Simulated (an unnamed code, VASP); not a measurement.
One calculation of Sn, two programs

```
Sn
1.0
     3.37696    0.00000    0.00000
    -1.68848    2.92453    0.00000
     0.00000    0.00000    5.46348
Sn
2
Direct
  0.33333 0.66667 0.25000
  0.66667 0.33333 0.75000
```

Alike in both runs: functional r2SCAN; k mesh 12 × 12 × 8; occupations gaussian, width 0.1 eV; no spin polarisation.

The unnamed code relaxed the structure, and its values are those at the end. VASP's run is a single point on that final structure, the one shown.

|  | VASP | unnamed code |
| --- | --- | --- |
| version | VASP 6.6.1 | unnamed code |
| potentials or method | VASP PAW PBE potentials, release 64 (Sn_d) | scalar-relativistic, plane waves, PAW |
| plane-wave cutoff (eV) | 520 | 500 |
| valence electrons in the cell | 28 | 28 |

```tsv
	VASP	unnamed code	unnamed code less VASP
gap on the k mesh at the Fermi level (eV)	none	none	-
pressure (GPa)	0.0	0.0	0.00
```

VASP's potentials were made for PBE, not for r2SCAN. A gap of «none» marks a metal or a gap that the smearing closes.

How long it took:

|  | unnamed code | VASP |
| --- | --- | --- |
| wall time | 15 s | not given |
| run on | 1 thread | 1 core |
| processor | virtual AMD Turin (Zen 5) | Intel Xeon 6975P-C (Granite Rapids) |
| launch command | `dft run input.yaml --threads 1 --pin off --max-ram 2560MiB --backend cpu --events-out ev --progress --plain --runs-dir out` | `mpirun -np 1 vasp_std > vasp.out` |

Each time is that of a single run on a host shared with other jobs, which can slow it. The unnamed code's time covers its whole relaxation, of 4 steps. The unnamed code was a development build.
